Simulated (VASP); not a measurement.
# RaS in VASP: notebook

Runs on RaS. Level: PBE. Tasks: single point.

Program: VASP 6.6.1. These are calculated values, not measurements. Logs are shortened: lines on timing, memory, paths and dates and some standing lists are left out, and cuts for length are marked.

### 1 The cell of the first run

It takes space group F-43m (No. 216, cubic). Conventional cell: a = 7.731 Å, b = 7.731 Å, c = 7.731 Å, α = 90.00°, β = 90.00°, γ = 90.00°. Within 4.4 Å of Ra (site symmetry -43m) lie 4 S at 3.35 Å. Within 4.4 Å of S (site symmetry -43m) lie 4 Ra at 3.35 Å.

### 2 Single point, PBE

INCAR

```
SYSTEM = RaS
  ALGO = Normal
  EDIFF = 1E-6
  ENCUT = 520
  GGA = PE
  ISIF = 2
  ISMEAR = 0
  LASPH = .TRUE.
  LCHARG = .FALSE.
  LREAL = .FALSE.
  LWAVE = .FALSE.
  NBANDS = 15
  NELM = 100
  PREC = Accurate
  SIGMA = 0.05
```

KPOINTS

```
k-points
0
G
  4 4 4
  0 0 0
```

POSCAR

```
RaS
1.0
    0.0000000000      3.8655186974      3.8655186974
    3.8655186974      0.0000000000      3.8655186974
    3.8655186974      3.8655186974      0.0000000000
Ra S
1 1
Direct
    0.0000000000      0.0000000000      0.0000000000
    0.2500000000      0.2500000000      0.2500000000
```

Potentials or basis: VASP PAW PBE potentials, release 64 (Ra_sv, S).

Command:

```bash
cat potpaw_PBE.64/Ra_sv/POTCAR potpaw_PBE.64/S/POTCAR > POTCAR
mpirun -np 1 vasp_std > vasp.out
```

OUTCAR:

```text
SYSTEM = RaS
   EDIFF = 1E-6
   ENCUT = 520
   GGA = PE
   ISIF = 2
   ISMEAR = 0
   LASPH = .TRUE.
   LREAL = .FALSE.
   NELM = 100
   PREC = Accurate

 ion  position               nearest neighbor table
   1  0.000  0.000  0.000-
   2  0.250  0.250  0.250-

  LATTYP: Found a face centered cubic cell.
 ALAT       =     7.7310373948

  Lattice vectors:

 A1 = (   0.0000000000,   3.8655186974,   3.8655186974)
 A2 = (   3.8655186974,   0.0000000000,   3.8655186974)
 A3 = (   3.8655186974,   3.8655186974,   0.0000000000)

Analysis of symmetry for initial positions (statically):
=====================================================================
 Subroutine PRICEL returns:
 Original cell was already a primitive cell.

 Routine SETGRP: Setting up the symmetry group for a
 face centered cubic supercell.

 Subroutine GETGRP returns: Found 24 space group operations
 (whereof 24 operations were pure point group operations)
 out of a pool of 48 trial point group operations.

The static configuration has the point symmetry T_d .

Analysis of symmetry for dynamics (positions and initial velocities):
=====================================================================
 Subroutine PRICEL returns:
 Original cell was already a primitive cell.

 Routine SETGRP: Setting up the symmetry group for a
 face centered cubic supercell.

 Subroutine GETGRP returns: Found 24 space group operations
 (whereof 24 operations were pure point group operations)
 out of a pool of 48 trial point group operations.

The dynamic configuration has the point symmetry T_d .

 Subroutine INISYM returns: Found 24 space group operations
 (whereof 24 operations are pure point group operations),
 and found     1 'primitive' translations

----------------------------------------------------------------------------------------

                                     Primitive cell

  volume of cell :     115.5190

  direct lattice vectors                    reciprocal lattice vectors
     0.000000000  3.865518697  3.865518697    -0.129348747  0.129348747  0.129348747
     3.865518697  0.000000000  3.865518697     0.129348747 -0.129348747  0.129348747
     3.865518697  3.865518697  0.000000000     0.129348747  0.129348747 -0.129348747

  length of vectors
     5.466668967  5.466668967  5.466668967     0.224038602  0.224038602  0.224038602

  position of ions in fractional coordinates (direct lattice)
     0.000000000  0.000000000  0.000000000
     0.250000000  0.250000000  0.250000000

  ion indices of the primitive-cell ions
   primitive index   ion index
                 1           1
                 2           2

----------------------------------------------------------------------------------------

 KPOINTS: k-points

Automatic generation of k-mesh.
 Grid dimensions read from file:
 generate k-points for:    4    4    4

 Generating k-lattice:

  Cartesian coordinates                     Fractional coordinates (reciprocal lattice)
    -0.032337187  0.032337187  0.032337187     0.250000000  0.000000000  0.000000000
     0.032337187 -0.032337187  0.032337187     0.000000000  0.250000000  0.000000000
     0.032337187  0.032337187 -0.032337187     0.000000000  0.000000000  0.250000000

  Length of vectors
     0.056009650  0.056009650  0.056009650

  Shift w.r.t. Gamma in fractional coordinates (k-lattice)
     0.000000000  0.000000000  0.000000000

 Subroutine IBZKPT returns following result:
 ===========================================

 Found      8 irreducible k-points:

 Following reciprocal coordinates:
            Coordinates               Weight
  0.000000  0.000000  0.000000      1.000000
  0.250000  0.000000  0.000000      8.000000
  0.500000  0.000000  0.000000      4.000000
  0.250000  0.250000  0.000000      6.000000
  0.500000  0.250000  0.000000     24.000000
 -0.250000  0.250000  0.000000     12.000000
  0.500000  0.500000  0.000000      3.000000
 -0.250000  0.500000  0.250000      6.000000
   k-points           NKPTS =      8   k-points in BZ     NKDIM =      8   number of bands    NBANDS=     15
   number of dos      NEDOS =    301   number of ions     NIONS =      2
   total plane-waves  NPLWV =  74088
   dimension x,y,z NGX =    42 NGY =   42 NGZ =   42
   dimension x,y,z NGXF=    84 NGYF=   84 NGZF=   84
   ions per type =               1   1
   NGX,Y,Z   is equivalent  to a cutoff of  12.77, 12.77, 12.77 a.u.
   NGXF,Y,Z  is equivalent  to a cutoff of  25.55, 25.55, 25.55 a.u.
 SYSTEM =  RaS
   PREC   = accura    normal or accurate (medium, high low for compatibility)
   ISTART =      0    job   : 0-new  1-cont  2-samecut
   ICHARG =      2    charge: 1-file 2-atom 10-const
   ISPIN  =      1    spin polarized calculation?
   LNONCOLLINEAR =      F non collinear calculations
   LSORBIT =      F    spin-orbit coupling
   LASPH  =      T    aspherical Exc in radial PAW
   ENCUT  =  520.0 eV  38.22 Ry    6.18 a.u.  10.16 10.16 10.16*2*pi/ulx,y,z
   NELM   =    100;   NELMIN=  2; NELMDL= -5     # of ELM steps
   EDIFF  = 0.1E-05   stopping-criterion for ELM
   LREAL  =      F    real-space projection
   EDIFFG = 0.1E-04   stopping-criterion for IOM
   NSW    =      0    number of steps for IOM
   IBRION =     -1    ionic relax: 0-MD 1-quasi-New 2-CG
   NFREE  =      0    steps in history (QN), initial steepest desc. (CG)
   ISIF   =      2    stress and relaxation
   ISYM   =      2    0-nonsym 1-usesym 2-fastsym
   POTIM  = 0.5000    time-step for ionic-motion
   TEBEG  =    0.0;   TEEND  =   0.0 temperature during run
   PSTRESS=    0.0 pullay stress
   NELECT =      16.0000    total number of electrons
   NUPDOWN=      -1.0000    fix difference up-down
   EMIN   =  10.00;   EMAX   =-10.00  energy-range for DOS
[... 5 lines left out ...]
     AMIX     =   0.40;   BMIX     =  1.00
     AMIX_MAG =   1.60;   BMIX_MAG =  1.00
  volume/ion in A,a.u.               =      57.76       389.78
  Fermi-wavevector in a.u.,A,eV,Ry     =   0.847027  1.600648  9.761555  0.717454
  Thomas-Fermi vector in A             =   1.962467
   LORBIT       =      0    0 simple, 1 ext, 2 COOP (PROOUT), +10 PAW based schemes
   GGA     = PE    functional components
   LHFCALC =     F    Hartree Fock is set to
   AEXX    =    0.0000 exact exchange contribution
   IVDW    =     0    specifies the selected vdW correction
   LEPSILON=     F    determine dielectric tensor
   LRPA    =     F    only Hartree local field effects (RPA)
 non-spin polarized calculation
 Gauss-broadening in eV      SIGMA  =   0.05
  energy-cutoff  :      520.00
  volume of cell :      115.52
 maximum number of plane-waves:      3138
 NGX is ok and might be reduce to    42
   NGX = 21   NGY = 21   NGZ = 21

 number of electron      15.9999998 magnetization

 Free energy of the ion-electron system (eV)
  ---------------------------------------------------
  ext. energy  EPLUGINS =         0.00000000
  ---------------------------------------------------
  free energy    TOTEN  =        -8.68080819 eV

  energy without entropy =       -8.68080819  energy(sigma->0) =       -8.68080819

 E-fermi :   0.1188     XC(G=0):  -6.4822

 val. band max:       -0.1830962672   @ k =  -0.2500   0.5000   0.2500
 cond. band min:       1.7300806963   @ k =   0.0000   0.0000   0.0000
 fundamental gap:      1.9131769635
 Fermi energy:         0.1187537327

 k-point     1 :       0.0000    0.0000    0.0000
  band No.  band energies     occupation
      1     -28.9562      2.00000
      2     -10.6213      2.00000
      3     -10.6213      2.00000
      4     -10.6213      2.00000
      5      -9.9014      2.00000
      6      -0.5953      2.00000
      7      -0.5953      2.00000
      8      -0.5953      2.00000
      9       1.7301      0.00000
     10       4.8178      0.00000
     11       4.8178      0.00000
     12       5.9630      0.00000
     13       5.9630      0.00000
     14       5.9630      0.00000
     15       8.3612      0.00000

 k-point     2 :       0.2500    0.0000    0.0000
  band No.  band energies     occupation
      1     -28.9549      2.00000
      2     -10.8992      2.00000
      3     -10.6326      2.00000
      4     -10.6326      2.00000
      5      -9.6086      2.00000
      6      -0.7521      2.00000
      7      -0.5092      2.00000
      8      -0.5092      2.00000
      9       2.7294      0.00000
     10       4.5615      0.00000
     11       4.5615      0.00000
     12       5.4145      0.00000
     13       6.4520      0.00000
     14       6.4520      0.00000
     15       6.5022      0.00000

 k-point     3 :       0.5000    0.0000    0.0000
  band No.  band energies     occupation
      1     -28.9537      2.00000
      2     -11.0822      2.00000
      3     -10.6438      2.00000
      4     -10.6438      2.00000
      5      -9.4147      2.00000
      6      -0.7290      2.00000
      7      -0.4294      2.00000
      8      -0.4294      2.00000
      9       3.6977      0.00000
     10       4.3219      0.00000
     11       4.7911      0.00000
     12       4.7911      0.00000
     13       5.8453      0.00000
     14       5.8453      0.00000
     15       6.9606      0.00000

 k-point     4 :       0.2500    0.2500    0.0000
  band No.  band energies     occupation
      1     -28.9545      2.00000
      2     -10.9484      2.00000
      3     -10.6491      2.00000
      4     -10.6491      2.00000
      5      -9.5281      2.00000
      6      -0.9115      2.00000
      7      -0.4055      2.00000
      8      -0.4055      2.00000
      9       3.0629      0.00000
     10       3.7728      0.00000
     11       5.2367      0.00000
     12       5.7083      0.00000
     13       6.2427      0.00000
     14       6.2427      0.00000
     15       7.5243      0.00000

 k-point     5 :       0.5000    0.2500    0.0000
  band No.  band energies     occupation
      1     -28.9533      2.00000
      2     -11.1005      2.00000
      3     -10.6869      2.00000
      4     -10.6602      2.00000
      5      -9.3368      2.00000
      6      -0.8451      2.00000
      7      -0.3649      2.00000
      8      -0.3103      2.00000
      9       3.3893      0.00000
     10       4.1163      0.00000
     11       5.1092      0.00000
     12       5.1526      0.00000
     13       6.0656      0.00000
     14       6.4714      0.00000
     15       7.1778      0.00000

 k-point     6 :      -0.2500    0.2500    0.0000
  band No.  band energies     occupation
      1     -28.9537      2.00000
      2     -11.0532      2.00000
      3     -10.6879      2.00000
      4     -10.6439      2.00000
      5      -9.3967      2.00000
      6      -0.7486      2.00000
      7      -0.4474      2.00000
      8      -0.4127      2.00000
      9       3.4737      0.00000
     10       4.3646      0.00000
     11       4.5083      0.00000
     12       4.9311      0.00000
     13       6.3336      0.00000
     14       6.6477      0.00000
     15       6.9850      0.00000

 k-point     7 :       0.5000    0.5000    0.0000
  band No.  band energies     occupation
      1     -28.9529      2.00000
      2     -11.1504      2.00000
      3     -10.6765      2.00000
      4     -10.6765      2.00000
      5      -9.2836      2.00000
      6      -1.0320      2.00000
      7      -0.1879      2.00000
      8      -0.1879      2.00000
      9       3.2064      0.00000
     10       4.0145      0.00000
     11       5.8346      0.00000
     12       5.8346      0.00000
     13       5.9437      0.00000
     14       6.1568      0.00000
     15       6.9453      0.00000

 k-point     8 :      -0.2500    0.5000    0.2500
  band No.  band energies     occupation
      1     -28.9529      2.00000
      2     -11.1320      2.00000
      3     -10.7046      2.00000
      4     -10.6774      2.00000
      5      -9.2728      2.00000
      6      -0.7659      2.00000
      7      -0.4871      2.00000
      8      -0.1831      2.00000
      9       3.2067      0.00000
     10       3.9577      0.00000
     11       5.4239      0.00000
     12       5.7096      0.00000
     13       6.0936      0.00000
     14       6.7119      0.00000
     15       6.8595      0.00000

------------------------ aborting loop because EDIFF is reached ----------------------------------------

  FORCE on cell =-STRESS in cart. coord.  units (eV):
  Direction    XX          YY          ZZ          XY          YZ          ZX
  --------------------------------------------------------------------------------------
  -------------------------------------------------------------------------------------
  Total       -2.3958307     -2.3958307     -2.3958307     -0.0000000      0.0000000      0.0000000
  in kB      -33.2287015    -33.2287015    -33.2287015     -0.0000000      0.0000000      0.0000000
  external PRESSURE =     -33.2287015 kB  Pullay stress =       0.0000000 kB

 VOLUME and BASIS-vectors are now :
 -----------------------------------------------------------------------------
  energy-cutoff  :      520.00
  volume of cell :      115.52
      direct lattice vectors                 reciprocal lattice vectors
     0.000000000  3.865518697  3.865518697    -0.129348747  0.129348747  0.129348747
     3.865518697  0.000000000  3.865518697     0.129348747 -0.129348747  0.129348747
     3.865518697  3.865518697  0.000000000     0.129348747  0.129348747 -0.129348747

 POSITION                                       TOTAL-FORCE (eV/Angst)
 -----------------------------------------------------------------------------------
      0.00000      0.00000      0.00000        -0.000000     -0.000000      0.000000
      1.93276      1.93276      1.93276         0.000000      0.000000     -0.000000
 -----------------------------------------------------------------------------------
    total drift:                                0.000000      0.000000      0.000000

  FREE ENERGIE OF THE ION-ELECTRON SYSTEM (eV)
  ---------------------------------------------------
  free  energy   TOTEN  =        -8.6808081857 eV

  energy  without entropy=       -8.6808081857  energy(sigma->0) =       -8.68080819
```

Wall time 14 s (1 thread of Intel Xeon Platinum 8559C (Emerald Rapids), shared host); peak memory 0.25 GiB.

Results:

```yaml
Free_energy: -8.6808 eV
Pressure: -3.3 GPa
Band_gap_on_the_k_mesh: 1.91 eV (least direct gap 2.33 eV)
```

Levels at points of the mesh, in eV from the valence-band top:
```tsv
k point	band 6	band 7	band 8	band 9	band 10	band 11
(0.00, 0.00, 0.00)	-0.41	-0.41	-0.41	1.91	5.00	5.00
(0.50, 0.00, 0.00)	-0.55	-0.25	-0.25	3.88	4.50	4.97
(0.50, 0.50, 0.00)	-0.85	0.00	0.00	3.39	4.20	6.02
```

Caveat: the cell stands under tension; spin-orbit coupling is left out, which moves the levels of the heavy elements. A k mesh can miss the band edges.

(Continued in part 2 of 2.)
